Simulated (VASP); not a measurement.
# ZrSi2 (I4/mmm) in VASP: single point with PBE

Aim: the single point of ZrSi2 with PBE.

Program: VASP 6.6.1. These are calculated values, not measurements. Logs are shortened: lines on timing, memory, paths and dates and some standing lists are left out, and cuts for length are marked.

## 1. The cell of the first run

It takes space group I4/mmm (No. 139, tetragonal). Conventional cell: a = 3.287 Å, b = 3.287 Å, c = 9.173 Å, α = 90.00°, β = 90.00°, γ = 90.00°. Within 3.7 Å of Zr (site symmetry 4/mmm) lie 10 Si at 2.85 to 2.90 Å and 4 Zr at 3.29 Å. Within 3.5 Å of Si (site symmetry 4mm) lie 9 Si at 2.57 to 3.48 Å and 5 Zr at 2.85 to 2.90 Å.

The cell was generated, and may not be a known phase.

## 2. Single point, PBE

The input, INCAR:

```
SYSTEM = ZrSi2
PREC     = Accurate       ! precision mode
ENCUT    = 520            ! plane-wave cutoff, eV
EDIFF    = 1E-7           ! SCF threshold, eV
ISMEAR   = 0              ! smearing method
SIGMA    = 0.1            ! smearing width, eV
LREAL    = .False.        ! projectors in reciprocal space
LASPH    = .True.         ! aspherical terms in the spheres
NELM     = 80             ! most SCF steps
ALGO     = Normal         ! electronic algorithm
ISIF     = 2              ! what is computed and relaxed
LWAVE    = .False.        ! write WAVECAR
LCHARG   = .False.        ! write CHGCAR
GGA      = PE             ! functional
NBANDS   = 17             ! bands
```

The input, KPOINTS:

```
regular mesh
0
Gamma
  16 16 16
  0 0 0
```

The input, POSCAR:

```
ZrSi2
1.0
   -1.6434494215      1.6434494215      4.5867284882
    1.6434494215     -1.6434494215      4.5867284882
    1.6434494215      1.6434494215     -4.5867284882
Zr Si
1 2
Direct
    0.5000000000      0.5000000000      0.0000000000
    0.1898590741      0.1898590741      0.0000000000
    0.8101409259      0.8101409259      0.0000000000
```

Potentials or basis: VASP PAW PBE potentials, release 64 (Zr_sv, Si).

Run with:

```sh
$ cat potpaw_PBE.64/Zr_sv/POTCAR potpaw_PBE.64/Si/POTCAR > POTCAR
$ mpirun -np 1 vasp_std > vasp.out
```

OUTCAR:

```text
SYSTEM = ZrSi2
   PREC = Accurate
   ENCUT = 520
   EDIFF = 1E-7
   ISMEAR = 0
   LREAL = .False.
   LASPH = .True.
   NELM = 80
   ISIF = 2
   GGA = PE

 ion  position               nearest neighbor table
   1  0.500  0.500  0.000-   2 2.85   3 2.85   2 2.90   3 2.90   2 2.90   2 2.90   2 2.90   3 2.90
                             3 2.90   3 2.90
   2  0.190  0.190  0.000-   3 2.57   3 2.57   3 2.57   3 2.57   1 2.85   1 2.90   1 2.90   1 2.90
                             1 2.90
   3  0.810  0.810  0.000-   2 2.57   2 2.57   2 2.57   2 2.57   1 2.85   1 2.90   1 2.90   1 2.90
                             1 2.90

  LATTYP: Found a body centered tetragonal cell.
 ALAT       =     3.2868988430
 C/A-ratio  =     2.7909155148

  Lattice vectors:

 A1 = (  -1.6434494215,   1.6434494215,   4.5867284882)
 A2 = (   1.6434494215,  -1.6434494215,   4.5867284882)
 A3 = (   1.6434494215,   1.6434494215,  -4.5867284882)

Analysis of symmetry for initial positions (statically):
=====================================================================
 Subroutine PRICEL returns:
 Original cell was already a primitive cell.

 Routine SETGRP: Setting up the symmetry group for a
 body centered tetragonal supercell.

 Subroutine GETGRP returns: Found 16 space group operations
 (whereof 16 operations were pure point group operations)
 out of a pool of 16 trial point group operations.

The static configuration has the point symmetry D_4h.

Analysis of symmetry for dynamics (positions and initial velocities):
=====================================================================
 Subroutine PRICEL returns:
 Original cell was already a primitive cell.

 Routine SETGRP: Setting up the symmetry group for a
 body centered tetragonal supercell.

 Subroutine GETGRP returns: Found 16 space group operations
 (whereof 16 operations were pure point group operations)
 out of a pool of 16 trial point group operations.

The dynamic configuration has the point symmetry D_4h.

 Subroutine INISYM returns: Found 16 space group operations
 (whereof 16 operations are pure point group operations),
 and found     1 'primitive' translations

----------------------------------------------------------------------------------------

                                     Primitive cell

  volume of cell :      49.5537

  direct lattice vectors                    reciprocal lattice vectors
    -1.643449421  1.643449421  4.586728488     0.000000000  0.304238143  0.109010159
[... 83 lines left out ...]
   LNONCOLLINEAR =      F non collinear calculations
   LSORBIT =      F    spin-orbit coupling
   LASPH  =      T    aspherical Exc in radial PAW
   ENCUT  =  520.0 eV  38.22 Ry    6.18 a.u.   9.56  9.56  9.56*2*pi/ulx,y,z
   NELM   =     80;   NELMIN=  2; NELMDL= -5     # of ELM steps
   EDIFF  = 0.1E-06   stopping-criterion for ELM
   LREAL  =      F    real-space projection
   EDIFFG = 0.1E-05   stopping-criterion for IOM
   NSW    =      0    number of steps for IOM
   IBRION =     -1    ionic relax: 0-MD 1-quasi-New 2-CG
   NFREE  =      0    steps in history (QN), initial steepest desc. (CG)
   ISIF   =      2    stress and relaxation
   ISYM   =      2    0-nonsym 1-usesym 2-fastsym
   POTIM  = 0.5000    time-step for ionic-motion
   TEBEG  =    0.0;   TEEND  =   0.0 temperature during run
   PSTRESS=    0.0 pullay stress
   NELECT =      20.0000    total number of electrons
   NUPDOWN=      -1.0000    fix difference up-down
   EMIN   =  10.00;   EMAX   =-10.00  energy-range for DOS
   EFERMI =   0.00;   METHOD = LEGACY
   ISMEAR =     0;   SIGMA  =   0.10  broadening in eV -4-tet -1-fermi 0-gaus
   EFERMI_NEDOS =   21; number of points for ismear=-14 and -15
   IALGO  =     38    algorithm
   IMIX   =      4    mixing-type and parameters
     AMIX     =   0.40;   BMIX     =  1.00
     AMIX_MAG =   1.60;   BMIX_MAG =  1.00
  volume/ion in A,a.u.               =      16.52       111.47
  Fermi-wavevector in a.u.,A,eV,Ry     =   1.209835  2.286257 19.914868  1.463702
  Thomas-Fermi vector in A             =   2.345401
   LORBIT       =      0    0 simple, 1 ext, 2 COOP (PROOUT), +10 PAW based schemes
   GGA     = PE    functional components
   LHFCALC =     F    Hartree Fock is set to
   AEXX    =    0.0000 exact exchange contribution
   IVDW    =     0    specifies the selected vdW correction
   LEPSILON=     F    determine dielectric tensor
   LRPA    =     F    only Hartree local field effects (RPA)
 non-spin polarized calculation
 Gauss-broadening in eV      SIGMA  =   0.10
  energy-cutoff  :      520.00
  volume of cell :       49.55
 maximum number of plane-waves:      1356
 NGX is ok and might be reduce to    40

 number of electron      20.0000000 magnetization

 Free energy of the ion-electron system (eV)
  ---------------------------------------------------
  ext. energy  EPLUGINS =         0.00000000
  ---------------------------------------------------
  free energy    TOTEN  =       -20.54446275 eV

  energy without entropy =      -20.53119688  energy(sigma->0) =      -20.53782981

 E-fermi :   9.7953     XC(G=0): -11.3721

 val. band max:        9.7918407297   @ k =   0.3750   0.1875   0.0625
 cond. band min:       9.7968764677   @ k =  -0.3750   0.4375   0.1875
 fundamental gap:      0.0050357379
 Fermi energy:         9.7952947001

 k-point     1 :       0.0000    0.0000    0.0000
  band No.  band energies     occupation
      1     -38.5843      2.00000
      2     -16.7256      2.00000
      3     -16.4547      2.00000
      4     -16.4547      2.00000
      5      -2.3427      2.00000
      6       5.5541      2.00000
[... 457 lines left out ...]
      4     -16.4694      2.00000
      5      -2.2311      2.00000
      6       5.4791      2.00000
[... 9 lines left out ...]
     16      15.0770      0.00000
     17      15.2376      0.00000

 [... further k-points ...]
[... 5 lines left out ...]
  --------------------------------------------------------------------------------------
  -------------------------------------------------------------------------------------
  Total        0.0022312      0.0022312      0.0236698      0.0000000      0.0000000     -0.0000000
  in kB        0.0721390      0.0721390      0.7652967      0.0000000      0.0000000     -0.0000000
  external PRESSURE =       0.3031916 kB  Pullay stress =       0.0000000 kB

 VOLUME and BASIS-vectors are now :
 -----------------------------------------------------------------------------
  energy-cutoff  :      520.00
  volume of cell :       49.55
      direct lattice vectors                 reciprocal lattice vectors
    -1.643449421  1.643449421  4.586728488     0.000000000  0.304238143  0.109010159
     1.643449421 -1.643449421  4.586728488     0.304238143  0.000000000  0.109010159
     1.643449421  1.643449421 -4.586728488     0.304238143  0.304238143  0.000000000

 POSITION                                       TOTAL-FORCE (eV/Angst)
 -----------------------------------------------------------------------------------
      0.00000      0.00000      4.58673        -0.000000     -0.000000      0.000000
      0.00000      0.00000      1.74166        -0.000000     -0.000000      0.001862
      0.00000      0.00000      7.43179         0.000000      0.000000     -0.001862
 -----------------------------------------------------------------------------------
    total drift:                               -0.000000     -0.000000      0.000000

  FREE ENERGIE OF THE ION-ELECTRON SYSTEM (eV)
  ---------------------------------------------------
  free  energy   TOTEN  =       -20.5444627490 eV

  energy  without entropy=      -20.5311968754  energy(sigma->0) =      -20.53782981
```

OSZICAR:

```text
N       E                     dE             d eps       ncg     rms          rms(c)
DAV:   1     0.108892595023E+03    0.10889E+03   -0.99238E+03 11874   0.109E+03
DAV:   2    -0.146330710505E+02   -0.12353E+03   -0.12064E+03 14919   0.269E+02
DAV:   3    -0.211972747660E+02   -0.65642E+01   -0.64973E+01 20763   0.486E+01
DAV:   4    -0.213853074127E+02   -0.18803E+00   -0.18785E+00 15464   0.680E+00
DAV:   5    -0.213897836658E+02   -0.44763E-02   -0.44758E-02 18594   0.895E-01    0.143E+01
DAV:   6    -0.205891237094E+02    0.80066E+00   -0.36438E+00 14800   0.980E+00    0.610E+00
DAV:   7    -0.205530152151E+02    0.36108E-01   -0.19524E-01 14245   0.240E+00    0.287E+00
DAV:   8    -0.205444050739E+02    0.86101E-02   -0.30242E-02 16198   0.125E+00    0.364E-01
DAV:   9    -0.205444015434E+02    0.35305E-05   -0.28216E-03 16685   0.384E-01    0.156E-01
DAV:  10    -0.205444790705E+02   -0.77527E-04   -0.35555E-04 15555   0.159E-01    0.507E-02
DAV:  11    -0.205444642409E+02    0.14830E-04   -0.36509E-05 14830   0.397E-02    0.127E-02
DAV:  12    -0.205444634384E+02    0.80252E-06   -0.18576E-06 14646   0.798E-03    0.275E-03
DAV:  13    -0.205444628136E+02    0.62486E-06   -0.21759E-07 10028   0.372E-03    0.880E-04
DAV:  14    -0.205444627490E+02    0.64537E-07   -0.22944E-08  6670   0.122E-03
   1 F= -.20544463E+02 E0= -.20537830E+02  d E =-.132659E-01
```

It took 7.3 min on 1 thread of AMD EPYC 7R13 (Zen 3), shared host; peak memory 0.42 GiB.

What came out:

```
Free energy            : -20.5445 eV
Pressure               : 0.0 GPa
Band gap on the k mesh : zero (bands 10 and 11 overlap by 1.44 eV)
```
